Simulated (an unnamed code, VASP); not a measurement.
Two plane-wave programs on InGa2N3

Contents of INCAR:

```
SYSTEM = InGa2N3
ALGO = Fast
EDIFF = 1E-7
EDIFFG = -0.04
ENCUT = 600
GGA = PE
IBRION = 2
ISIF = 3
ISMEAR = 0
ISPIN = 2
LASPH = .True.
LCHARG = .False.
LORBIT = 11
LREAL = .False.
LWAVE = .False.
MAGMOM = 0 0 0 1 1 1
NELM = 150
NSW = 90
PREC = Accurate
SIGMA = 0.1
```

The input KPOINTS:

```
k-points
0
Gamma
  6 6 6
  0 0 0
```

The input POSCAR:

```
InGa2N3
1.0
   -2.6384167400      2.6384167400      3.4359814800
    2.6384167400     -2.6384167400      3.4359814800
    2.6384167400      2.6384167400     -3.4359814800
In Ga N
1 2 3
Direct
    0.5000000000      0.5000000000      0.0000000000
    0.7500000000      0.2500000000      0.5000000000
    0.2500000000      0.7500000000      0.5000000000
    0.0000000000      0.0000000000      0.0000000000
    0.5000000000      0.0000000000      0.5000000000
    0.0000000000      0.5000000000      0.5000000000
```

Input for the unnamed code:

```yaml
crystal:
  lattice:
    - [-2.63841674, 2.63841674, 3.43598148]
    - [2.63841674, -2.63841674, 3.43598148]
    - [2.63841674, 2.63841674, -3.43598148]
  atoms:
    - { symbol: In, position: [0.5, 0.5, 0.0] }
    - { symbol: Ga, position: [0.75, 0.25, 0.5] }
    - { symbol: Ga, position: [0.25, 0.75, 0.5] }
    - { symbol: "N", position: [0.0, 0.0, 0.0], spin: 1.0 }
    - { symbol: "N", position: [0.5, 0.0, 0.5], spin: 1.0 }
    - { symbol: "N", position: [0.0, 0.5, 0.5], spin: 1.0 }
basis:
  ecutwfc: 420
kpoints:
  mp_grid: { grid: [6, 6, 6] }
hamiltonian:
  xc: pbe
scf:
  occupations: { method: gaussian, width: 0.1 }
  lower_state_search: "off"
output:
  forces: true
  stress: true
  eigenvalues: true
  populations: true
magnetization:
  spin_polarized: true
relax:
  adjacent_minimum: "off"
  f_tol: 0.04
  max_steps: 70
  cell: { stress_tol: 0.4 }
```

Alike in both runs: task relaxation of cell and atoms; functional PBE; k mesh 6 × 6 × 6; occupations gaussian, width 0.1 eV; collinear spin.

```csv
,VASP,unnamed code
version,VASP 6.6.1,unnamed code
potentials or method,"VASP PAW PBE potentials, release 64 (In_d, Ga_d, N), cutoff 600 eV","scalar-relativistic, plane waves, PAW"
valence electrons in the cell,54,54
```

|  | VASP | unnamed code | unnamed code less VASP |
| --- | --- | --- | --- |
| gap on the k mesh at the Fermi level, each at its own relaxed structure (eV) | none | none | - |
| net moment per atom (μB) | 0.34 | 0.34 | 0.000 |
| size of the moment on the site where the two differ most (μB) | 1.46 | 2.08 | +0.617 |
| relaxed volume (Å³/atom) | 20.93 | 21.06 | +0.126 |
| relaxed length of the cell vector where the two differ most in proportion (Å) | 5.483 | 5.494 | +0.0105 |

Site moments also hang on the region over which each program counts them. A gap of «none» marks a metal or a gap that the smearing closes.

Noted on VASP's run: the volume moved by over 15 %.

Run times:

- unnamed code: 271 s of wall time on 1 thread of an Intel Xeon at 2.5 GHz (Skylake/Cascade Lake), started by `dft run input.yaml --threads 1 --pin off --max-ram 2560MiB --backend cpu --events-out ev --progress --plain --runs-dir out`.

Each time is that of a single run on a shared host, so it is rough. The unnamed code's time covers its whole relaxation, of 9 steps. The unnamed code was a development build.
